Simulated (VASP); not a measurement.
# ZnS (P1) in VASP: single point with PBEsol

Aim: the single point of ZnS with PBEsol.

All numbers are computed with VASP 6.6.1; they aren't measurements. Logs are shortened: lines on timing, memory, paths and dates and some standing lists are left out, and cuts for length are marked.

### 1 The cell of the first run

The typed cell holds 8 atoms: a = 4.848 Å, b = 4.992 Å, c = 5.225 Å, α = 94.31°, β = 78.84°, γ = 93.06°.

### 2 Single point, PBEsol

INCAR

```
ALGO     = Normal         # electronic algorithm
EDIFF    = 1E-6           # SCF threshold, eV
ENCUT    = 500            # plane-wave cutoff, eV
GGA      = PS             # functional
GGA_COMPAT= F            
ISIF     = 2              # what is computed and relaxed
ISMEAR   = 1              # smearing method
LASPH    = T              # aspherical terms in the spheres
LCHARG   = F              # write CHGCAR
LREAL    = F              # projectors in reciprocal space
LWAVE    = F              # write WAVECAR
NBANDS   = 46             # bands
NELM     = 120            # most SCF steps
PREC     = Accurate       # precision mode
SIGMA    = 0.05           # smearing width, eV
```

KPOINTS

```
k-points
0
Gamma
  6 6 6
```

POSCAR

```
ZnS
1.0
    4.8220645599      0.1224721073     -0.4871902038
   -0.1224721073     -4.9871316487      0.1868003315
    0.4871902038      0.1868003315     -5.1990150072
Zn S
4 4
Direct
   -0.0391642117     -0.0225183705     -0.0194001572
    0.5087738252      0.4973951772     -0.0271786372
    0.4447380288     -0.0353428213      0.5346331973
    0.0485161097      0.5248641812      0.4921569536
    0.7696408169      0.7495409763      0.7669444207
    0.2700820915      0.2538201043      0.7801620119
    0.2429577441      0.7484830888      0.2231924417
    0.7544555954      0.2837576641      0.2494897692
```

Potentials or basis: VASP PAW PBE potentials, release 64 (Zn, S).

Command:

```sh
$ cat potpaw_PBE.64/Zn/POTCAR potpaw_PBE.64/S/POTCAR > POTCAR
$ mpirun -np 1 vasp_std > vasp.out
```

OUTCAR:

```text
EDIFF = 1E-6
   ENCUT = 500
   GGA = PS
   ISIF = 2
   ISMEAR = 1
   LASPH = T
   LREAL = F
   NELM = 120
   PREC = Accurate

 ion  position               nearest neighbor table
   1  0.961  0.977  0.981-   5 1.87   8 2.15   6 2.15   7 2.42   3 2.97
   2  0.509  0.497  0.973-   5 1.96   6 1.99   7 2.05   8 2.38
   3  0.445  0.965  0.535-   6 1.97   7 2.24   5 2.50   8 2.50   4 2.86   1 2.97
   4  0.049  0.525  0.492-   7 1.93   5 2.08   8 2.32   6 2.52   3 2.86
   5  0.770  0.750  0.767-   1 1.87   2 1.96   4 2.08   3 2.50
   6  0.270  0.254  0.780-   3 1.97   2 1.99   1 2.15   4 2.52
   7  0.243  0.748  0.223-   4 1.93   2 2.05   3 2.24   1 2.42
   8  0.754  0.284  0.249-   1 2.15   4 2.32   2 2.38   3 2.50

  LATTYP: Found a triclinic cell.
 ALAT       =     5.2251321231
 B/A-ratio  =     1.2253960267
 C/A-ratio  =     0.9554076868
 COS(alpha) =     0.0209637303
 COS(beta)  =     0.0752339249
 COS(gamma) =     0.6694497403

  Lattice vectors:

 A1 = (   0.4871902038,   0.1868003315,  -5.1990150072)
 A2 = (  -4.3348743561,   0.0643282242,  -4.7118248034)
 A3 = (   0.1224721073,   4.9871316487,  -0.1868003315)

Analysis of symmetry for initial positions (statically):
=====================================================================
 Subroutine PRICEL returns:
 Original cell was already a primitive cell.

 Routine SETGRP: Setting up the symmetry group for a
 triclinic supercell.

 Subroutine GETGRP returns: Found  1 space group operations
 (whereof  1 operations were pure point group operations)
 out of a pool of  2 trial point group operations.

The static configuration has the point symmetry C_1 .

Analysis of symmetry for dynamics (positions and initial velocities):
=====================================================================
 Subroutine PRICEL returns:
 Original cell was already a primitive cell.

 Routine SETGRP: Setting up the symmetry group for a
 triclinic supercell.

 Subroutine GETGRP returns: Found  1 space group operations
 (whereof  1 operations were pure point group operations)
 out of a pool of  2 trial point group operations.

The dynamic configuration has the point symmetry C_1 .

 Subroutine INISYM returns: Found  1 space group operations
 (whereof  1 operations are pure point group operations),
 and found     1 'primitive' translations

----------------------------------------------------------------------------------------

                                     Primitive cell

  volume of cell :     123.6197

  direct lattice vectors                    reciprocal lattice vectors
     4.822064560  0.122472107 -0.487190204     0.209459240 -0.004414565  0.019469428
    -0.122472107 -4.987131649  0.186800331     0.004414565 -0.200879324 -0.006803903
     0.487190204  0.186800331 -5.199015007    -0.019469428 -0.006803903 -0.194413035

  length of vectors
     4.848160510  4.992131395  5.225132123     0.210408460  0.201042991  0.195503913

  position of ions in fractional coordinates (direct lattice)
     0.960835788  0.977481629  0.980599843
     0.508773825  0.497395177  0.972821363
     0.444738029  0.964657179  0.534633197
     0.048516110  0.524864181  0.492156954
     0.769640817  0.749540976  0.766944421
     0.270082092  0.253820104  0.780162012
     0.242957744  0.748483089  0.223192442
     0.754455595  0.283757664  0.249489769

  ion indices of the primitive-cell ions
   primitive index   ion index
                 1           1
                 2           2
                 3           3
                 4           4
                 5           5
                 6           6
                 7           7
                 8           8

----------------------------------------------------------------------------------------

 KPOINTS: k-points

Automatic generation of k-mesh.
 Grid dimensions read from file:
 generate k-points for:    6    6    6

 Generating k-lattice:

  Cartesian coordinates                     Fractional coordinates (reciprocal lattice)
     0.034909873 -0.000735761  0.003244905     0.166666667 -0.000000000  0.000000000
     0.000735761 -0.033479887 -0.001133984     0.000000000  0.166666667  0.000000000
    -0.003244905 -0.001133984 -0.032402172    -0.000000000  0.000000000  0.166666667

  Length of vectors
     0.035068077  0.033507165  0.032583985

  Shift w.r.t. Gamma in fractional coordinates (k-lattice)
     0.000000000  0.000000000  0.000000000

 Subroutine IBZKPT returns following result:
 ===========================================

 Found    112 irreducible k-points:

 Following reciprocal coordinates:
            Coordinates               Weight
  0.000000  0.000000  0.000000      1.000000
  0.166667 -0.000000  0.000000      2.000000
  0.333333 -0.000000  0.000000      2.000000
  0.500000 -0.000000 -0.000000      1.000000
  0.000000  0.166667  0.000000      2.000000
  0.166667  0.166667 -0.000000      2.000000
[... 16 lines left out ...]
  0.333333 -0.000000  0.166667      2.000000
  0.500000 -0.000000  0.166667      2.000000
 [... further k-points ...]
   k-points           NKPTS =    112   k-points in BZ     NKDIM =    112   number of bands    NBANDS=     46
   number of dos      NEDOS =    301   number of ions     NIONS =      8
   total plane-waves  NPLWV =  51840
   dimension x,y,z NGX =    36 NGY =   36 NGZ =   40
   dimension x,y,z NGXF=    72 NGYF=   72 NGZF=   80
   ions per type =               4   4
   NGX,Y,Z   is equivalent  to a cutoff of  12.34, 11.99, 12.73 a.u.
   NGXF,Y,Z  is equivalent  to a cutoff of  24.69, 23.98, 25.45 a.u.
 SYSTEM =  unknown system
   PREC   = accura    normal or accurate (medium, high low for compatibility)
   ISTART =      0    job   : 0-new  1-cont  2-samecut
   ICHARG =      2    charge: 1-file 2-atom 10-const
   ISPIN  =      1    spin polarized calculation?
   LNONCOLLINEAR =      F non collinear calculations
   LSORBIT =      F    spin-orbit coupling
   LASPH  =      T    aspherical Exc in radial PAW
   ENCUT  =  500.0 eV  36.75 Ry    6.06 a.u.   8.84  9.10  9.53*2*pi/ulx,y,z
   NELM   =    120;   NELMIN=  2; NELMDL= -5     # of ELM steps
   EDIFF  = 0.1E-05   stopping-criterion for ELM
   LREAL  =      F    real-space projection
   EDIFFG = 0.1E-04   stopping-criterion for IOM
   NSW    =      0    number of steps for IOM
   IBRION =     -1    ionic relax: 0-MD 1-quasi-New 2-CG
   NFREE  =      0    steps in history (QN), initial steepest desc. (CG)
   ISIF   =      2    stress and relaxation
   ISYM   =      2    0-nonsym 1-usesym 2-fastsym
   POTIM  = 0.5000    time-step for ionic-motion
   TEBEG  =    0.0;   TEEND  =   0.0 temperature during run
   PSTRESS=    0.0 pullay stress
   NELECT =      72.0000    total number of electrons
   NUPDOWN=      -1.0000    fix difference up-down
   EMIN   =  10.00;   EMAX   =-10.00  energy-range for DOS
   EFERMI =   0.00;   METHOD = LEGACY
   ISMEAR =     1;   SIGMA  =   0.05  broadening in eV -4-tet -1-fermi 0-gaus
   EFERMI_NEDOS =   21; number of points for ismear=-14 and -15
   IALGO  =     38    algorithm
   IMIX   =      4    mixing-type and parameters
     AMIX     =   0.40;   BMIX     =  1.00
     AMIX_MAG =   1.60;   BMIX_MAG =  1.00
  volume/ion in A,a.u.               =      15.45       104.28
  Fermi-wavevector in a.u.,A,eV,Ry     =   1.367172  2.583580 25.431456  1.869159
  Thomas-Fermi vector in A             =   2.493248
   LORBIT       =      0    0 simple, 1 ext, 2 COOP (PROOUT), +10 PAW based schemes
   GGA     = PS    functional components
   LHFCALC =     F    Hartree Fock is set to
   AEXX    =    0.0000 exact exchange contribution
   IVDW    =     0    specifies the selected vdW correction
   LEPSILON=     F    determine dielectric tensor
   LRPA    =     F    only Hartree local field effects (RPA)
 non-spin polarized calculation
 Methfessel and Paxton  Order N= 1 SIGMA  =   0.05
  energy-cutoff  :      500.00
  volume of cell :      123.62
 maximum number of plane-waves:      3154
   NGX = 17   NGY = 19   NGZ = 19

 number of electron      72.0000010 magnetization

 Free energy of the ion-electron system (eV)
  ---------------------------------------------------
  ext. energy  EPLUGINS =         0.00000000
  ---------------------------------------------------
  free energy    TOTEN  =       -23.56721138 eV

  energy without entropy =      -23.56723171  energy(sigma->0) =      -23.56721815

 E-fermi :   5.3680     XC(G=0): -11.0327

 val. band max:        5.3278405728   @ k =   0.0000   0.0000   0.0000
 cond. band min:       5.5648354955   @ k =   0.0000   0.0000   0.0000
 fundamental gap:      0.2369949227
 Fermi energy:         5.3679977809

 k-point     1 :       0.0000    0.0000    0.0000
  band No.  band energies     occupation
      1     -10.9482      2.00000
      2      -9.2249      2.00000
      3      -8.9823      2.00000
      4      -7.5907      2.00000
      5      -4.0264      2.00000
      6      -3.9955      2.00000
[... 38 lines left out ...]
     45      11.9752      0.00000
     46      12.9406      0.00000

 k-point     2 :       0.1667   -0.0000    0.0000
  band No.  band energies     occupation
      1     -10.8420      2.00000
      2      -9.3340      2.00000
      3      -8.9839      2.00000
      4      -7.6563      2.00000
      5      -3.9985      2.00000
      6      -3.9394      2.00000
[... 38 lines left out ...]
     45      12.3341      0.00000
     46      12.6242      0.00000

 k-point     3 :       0.3333   -0.0000    0.0000
  band No.  band energies     occupation
      1     -10.5432      2.00000
      2      -9.6520      2.00000
      3      -8.9859      2.00000
      4      -7.7715      2.00000
      5      -3.9804      2.00000
      6      -3.8135      2.00000
[... 38 lines left out ...]
     45      12.3192      0.00000
     46      12.9328      0.00000

 k-point     4 :       0.5000   -0.0000   -0.0000
  band No.  band energies     occupation
      1     -10.1701      2.00000
      2     -10.0410      2.00000
      3      -8.9866      2.00000
      4      -7.8213      2.00000
      5      -3.9784      2.00000
      6      -3.7482      2.00000
[... 920 lines left out ...]
     45      11.9231      0.00000
     46      12.3715      0.00000

 k-point    23 :       0.3333   -0.0000    0.1667
  band No.  band energies     occupation
      1     -10.5655      2.00000
      2      -9.5497      2.00000
      3      -9.0457      2.00000
      4      -7.7594      2.00000
      5      -3.9812      2.00000
      6      -3.8306      2.00000
[... 38 lines left out ...]
     45      11.5701      0.00000
     46      11.9376      0.00000

 k-point    24 :       0.5000   -0.0000    0.1667
  band No.  band energies     occupation
      1     -10.2020      2.00000
      2      -9.9290      2.00000
      3      -9.0604      2.00000
      4      -7.8285      2.00000
      5      -3.9716      2.00000
      6      -3.7696      2.00000
[... 38 lines left out ...]
     45      12.1300      0.00000
     46      12.6013      0.00000

 [... further k-points ...]

------------------------ aborting loop because EDIFF is reached ----------------------------------------

  FORCE on cell =-STRESS in cart. coord.  units (eV):
  Direction    XX          YY          ZZ          XY          YZ          ZX
  --------------------------------------------------------------------------------------
  -------------------------------------------------------------------------------------
  Total       28.5852845     31.9467188     30.5043473    -10.8320069     10.8496170     13.5582001
  in kB      370.4807026    414.0467032    395.3527911   -140.3886512    140.6168874    175.7215851
  external PRESSURE =     393.2933990 kB  Pullay stress =       0.0000000 kB

 VOLUME and BASIS-vectors are now :
 -----------------------------------------------------------------------------
  energy-cutoff  :      500.00
  volume of cell :      123.62
      direct lattice vectors                 reciprocal lattice vectors
     4.822064560  0.122472107 -0.487190204     0.209459240 -0.004414565  0.019469428
    -0.122472107 -4.987131649  0.186800331     0.004414565 -0.200879324 -0.006803903
     0.487190204  0.186800331 -5.199015007    -0.019469428 -0.006803903 -0.194413035

 POSITION                                       TOTAL-FORCE (eV/Angst)
 -----------------------------------------------------------------------------------
      4.99124     -4.57398     -5.38367         3.304585     -3.109851     -4.980642
      2.86637     -2.23654     -5.21267         1.506890      2.669979     -3.337280
      2.28688     -4.65653     -2.81604         2.872883      1.883198      2.928248
      0.40944     -2.51969     -2.48432        -1.199360      4.899425     -2.350497
      3.99311     -3.50053     -4.22230        -2.708281     -0.001250      6.088488
      1.65135     -1.08702     -4.14024        -3.357187     -1.403970      1.222829
      1.18863     -3.66134     -1.13893         0.830094     -5.123407      1.734072
      3.72483     -1.27613     -1.61166        -1.249625      0.185876     -1.305218
 -----------------------------------------------------------------------------------
    total drift:                               -0.000981      0.001847      0.002094

  FREE ENERGIE OF THE ION-ELECTRON SYSTEM (eV)
  ---------------------------------------------------
  free  energy   TOTEN  =       -23.5672113776 eV

  energy  without entropy=      -23.5672317095  energy(sigma->0) =      -23.56721815
```

Wall time 13 min (1 thread of Intel Xeon 8259CL, shared host); peak memory 0.53 GiB.

Results:

| Item | Value |
| --- | --- |
| Free energy | -23.5672 eV |
| Pressure | 39.3 GPa |
| Largest force | 6.738 eV/Å |
| Band gap on the k mesh | 0.24 eV |

Forces on the atoms (eV/Å):
```
Zn   3.305 -3.110 -4.981
Zn   1.507  2.670 -3.337
Zn   2.873  1.883  2.928
Zn  -1.199  4.899 -2.350
S   -2.708 -0.001  6.088
S   -3.357 -1.404  1.223
S    0.830 -5.123  1.734
S   -1.250  0.186 -1.305
```

Levels at points of the mesh, in eV from the valence-band top:
| k point | band 33 | band 34 | band 35 | band 36 | band 37 | band 38 | band 39 | band 40 |
| --- | --- | --- | --- | --- | --- | --- | --- | --- |
| (0.00, 0.00, 0.00) | -2.43 | -1.36 | -0.76 | 0.00 | 0.24 | 1.44 | 1.59 | 2.50 |
| (0.50, 0.00, 0.00) | -2.78 | -2.62 | -2.31 | -1.97 | 2.64 | 3.31 | 3.34 | 3.90 |
| (0.00, 0.50, 0.00) | -3.53 | -2.83 | -1.60 | -0.85 | 1.99 | 2.64 | 4.04 | 4.75 |
| (0.50, 0.50, 0.00) | -2.16 | -1.88 | -1.70 | -1.08 | 3.69 | 3.91 | 4.16 | 4.52 |
| (0.00, 0.00, 0.50) | -3.07 | -2.45 | -1.98 | -1.37 | 2.38 | 3.27 | 3.43 | 3.74 |
| (0.50, 0.00, 0.50) | -2.72 | -2.16 | -1.31 | -0.72 | 2.67 | 3.31 | 4.54 | 5.22 |
| (0.00, 0.50, 0.50) | -2.68 | -2.20 | -1.95 | -1.68 | 2.92 | 3.25 | 3.87 | 4.38 |
| (0.50, 0.50, 0.50) | -1.78 | -1.47 | -1.25 | -0.38 | 1.53 | 2.14 | 2.98 | 3.83 |

Caveat: the cell stands under pressure; semilocal functionals underestimate gaps, and a narrow one can read as zero; the PAW data sets were made with another functional, which shifts forces and pressure a little. A k mesh can miss the band edges.
